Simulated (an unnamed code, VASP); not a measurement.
# One calculation of WS3, two programs

```
CELL_PARAMETERS angstrom
-2.16840 2.16840 3.09134
2.16840 -2.16840 3.09134
2.16840 2.16840 -3.09134
ATOMIC_POSITIONS crystal
W 0.00000 0.00000 0.00000
S 0.75000 0.25000 0.50000
S 0.25000 0.75000 0.50000
S 0.50000 0.50000 0.00000
```

Change from the starting cell: species swapped into the PtRh3 type (I4/mmm, No. 139).

Alike in both runs: functional PBE; k mesh 4 × 4 × 4; occupations gaussian, width 0.15 eV; no spin polarisation.

The unnamed code relaxed the structure, and its values are those at the end. VASP's run is a single point on that final structure, the one shown.

|  | VASP | unnamed code |
| --- | --- | --- |
| version | VASP 6.6.1 | unnamed code |
| potentials or method | VASP PAW PBE potentials, release 64 (W_sv, S), cutoff 500 eV | scalar-relativistic, plane waves, PAW |
| valence electrons in the cell | 32 | 32 |

```csv
,VASP,unnamed code,unnamed code less VASP
gap on the k mesh at the Fermi level (eV),none,none,-
pressure (GPa),-0.2,-0.2,+0.04
```

A gap of «none» marks a metal or a gap that the smearing closes.

The k mesh is coarse, so the values compare programs but aren't converged. Spin-orbit coupling is off throughout.

How long it took:

- unnamed code: 21 s of wall time on 1 thread of an Arm Neoverse V1, started by `dft run input.yaml --threads 1 --pin off --max-ram 2560MiB --backend cpu --events-out ev --progress --plain --runs-dir out`.

Each run was timed once on a host shared with other jobs, which can slow it. The unnamed code's time covers its whole relaxation, of 12 steps. The unnamed code was a development build.
